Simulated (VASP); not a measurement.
PbSe2: single point with PBE

PbSe2:

```xyz
3
Lattice="2.0711 1.1958 5.6943 -2.0711 1.1958 5.6943 0.0000 -2.3916 5.6943" Properties=species:S:1:pos:R:3 pbc="T T T"
Pb    0.0000    0.0000    0.0000
Se    0.0000    0.0000    3.9681
Se    0.0000    0.0000   13.1148
```

```json
{"Program": "VASP 6.6.1", "Task": "single point", "Functional": "PBE", "Potentials or basis": "VASP PAW PBE potentials, release 64 (Pb_d, Se)", "Cutoff": "500 eV", "k mesh": "10 × 10 × 10", "Occupations": "gaussian, width 0.05 eV", "Spin": "no spin polarisation", "Dipole correction": "no", "Further INCAR settings": "ALGO = Normal; EDIFF = 1e-06; NBANDS = 20"}
```

```
Pressure               : -0.7 GPa
Largest force          : 0.006 eV/Å
Band gap on the k mesh : zero (bands 13 and 14 overlap by 0.77 eV)
```

Forces in eV/Å, atoms in the order of the input:
```
Pb   0.000  0.000  0.000
Se   0.000  0.000 -0.006
Se   0.000  0.000  0.006
```

Stress tensor (GPa, compression positive):
```
-0.76  0.00  0.00
 0.00 -0.76  0.00
 0.00  0.00 -0.62
```

Levels at points of the mesh, in eV from the Fermi level:
```csv
k point,band 9,band 10,band 11,band 12,band 13,band 14,band 15,band 16,band 17,band 18
"(0.00, 0.00, 0.00)",-1.02,-1.02,-0.99,-0.56,-0.56,-0.55,3.11,3.75,3.75,7.52
"(0.50, 0.00, 0.00)",-3.85,-2.68,-2.19,-1.70,-1.55,0.70,3.34,5.32,5.38,7.06
"(0.50, 0.50, 0.00)",-4.40,-2.62,-1.48,-1.30,-0.02,0.16,2.82,4.06,5.24,5.50
"(0.50, 0.50, 0.50)",-2.29,-1.38,-1.38,-0.21,-0.21,1.62,2.60,4.12,4.12,6.15
```

Run time: 9.1 min on 1 thread of Intel Xeon 8259CL (shared host), peak memory 0.44 GiB.

Caveat: semilocal functionals underestimate gaps, so a narrow gap can read as zero; spin-orbit coupling is left out, which moves the levels of the heavy elements.
